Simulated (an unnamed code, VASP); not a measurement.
This is a calculation of Mg3Te for the unnamed code.

The input input.yaml:

```yaml
crystal:
  lattice:
    - [-2.13936, 2.13936, 5.282488]
    - [2.13936, -2.13936, 5.282488]
    - [2.13936, 2.13936, -5.282488]
  atoms:
    - { symbol: Te, position: [0.0, 0.0, 0.0] }
    - { symbol: Mg, position: [0.25, 0.75, 0.5] }
    - { symbol: Mg, position: [0.75, 0.25, 0.5] }
    - { symbol: Mg, position: [0.5, 0.5, 0.0] }
hamiltonian:
  xc: r2scan
  pseudopotentials: { kind: paw }
kpoints:
  mp_grid: { grid: [9, 9, 9] }
scf:
  occupations: { method: fermi_dirac, width: 0.05 }
output:
  forces: true
  stress: true
  eigenvalues: true
```

Potentials or basis: unnamed-code PAW.

Command:

```sh
$ dft run input.yaml --threads 2 --pin off --max-ram 5632MiB --backend cpu --events-out ev --progress --plain --runs-dir out
```

Question: Set up the same calculation for VASP 6.6.1. Potentials there: VASP PAW PBE potentials, release 64 (Te, Mg).

Answer: As run (the cutoff follows the program's own potentials):

Contents of POSCAR:

```
Mg3Te
1.0
   -2.1393600000      2.1393600000      5.2824880000
    2.1393600000     -2.1393600000      5.2824880000
    2.1393600000      2.1393600000     -5.2824880000
Te Mg
1 3
Direct
    0.0000000000      0.0000000000      0.0000000000
    0.2500000000      0.7500000000      0.5000000000
    0.7500000000      0.2500000000      0.5000000000
    0.5000000000      0.5000000000      0.0000000000
```

Contents of INCAR.step1:

```
ALGO = Normal
EDIFF = 1E-4
ENCUT = 520
GGA = PE
ISMEAR = -1
LASPH = True
LCHARG = False
LREAL = False
LWAVE = True
NBANDS = 14
NELM = 80
PREC = Accurate
SIGMA = 0.05
```

File INCAR.step2:

```
ALGO = Normal
EDIFF = 1E-6
ENCUT = 520
ISIF = 2
ISMEAR = -1
ISTART = 1
LASPH = True
LCHARG = True
LELF = True
LMIXTAU = True
LREAL = False
LVHAR = True
LWAVE = False
METAGGA = R2SCAN
NBANDS = 14
NELM = 80
PREC = Accurate
SIGMA = 0.05
```

The input KPOINTS:

```
k-points
0
Gamma
  9 9 9
```

Potentials or basis: VASP PAW PBE potentials, release 64 (Te, Mg).

Command:

```sh
$ cat potpaw_PBE.64/Te/POTCAR potpaw_PBE.64/Mg/POTCAR > POTCAR
$ cp INCAR.step1 INCAR
$ mpirun -np 1 vasp_std > vasp.out
$ cp INCAR.step2 INCAR
$ mpirun -np 1 vasp_std > vasp.out
```

Both were run:

|  | VASP | unnamed code | unnamed code less VASP |
| --- | --- | --- | --- |
| gap on the k mesh at the Fermi level (eV) | none | none | - |
| pressure (GPa) | -1.0 | -0.8 | +0.18 |
| traceless stress, the component that is largest in VASP (GPa) | 0.36 | 0.36 | -0.004 |

VASP's potentials were made for PBE, not for r2SCAN. A gap of «none» marks a metal or a gap that the smearing closes. With one functional, cell and mesh, what is left measures potentials, basis and numerics. VASP's potentials hold 12 valence electrons a cell and the unnamed code's 46, so a difference there can come from the potentials and not from the codes.

Spin-orbit coupling is off throughout.

How long it took:

|  | unnamed code | VASP |
| --- | --- | --- |
| wall time | 24 s | not given |
| run on | 2 threads | 1 core |
| processor | AMD EPYC 7571 | Intel Xeon 6975P-C (Granite Rapids) |
| launch command | `dft run input.yaml --threads 2 --pin off --max-ram 5632MiB --backend cpu --events-out ev --progress --plain --runs-dir out` | `mpirun -np 1 vasp_std > vasp.out` |

Each time is that of a single run on a host shared with other jobs, which can slow it. A time includes anything else that the run computed. The unnamed code was a development build.
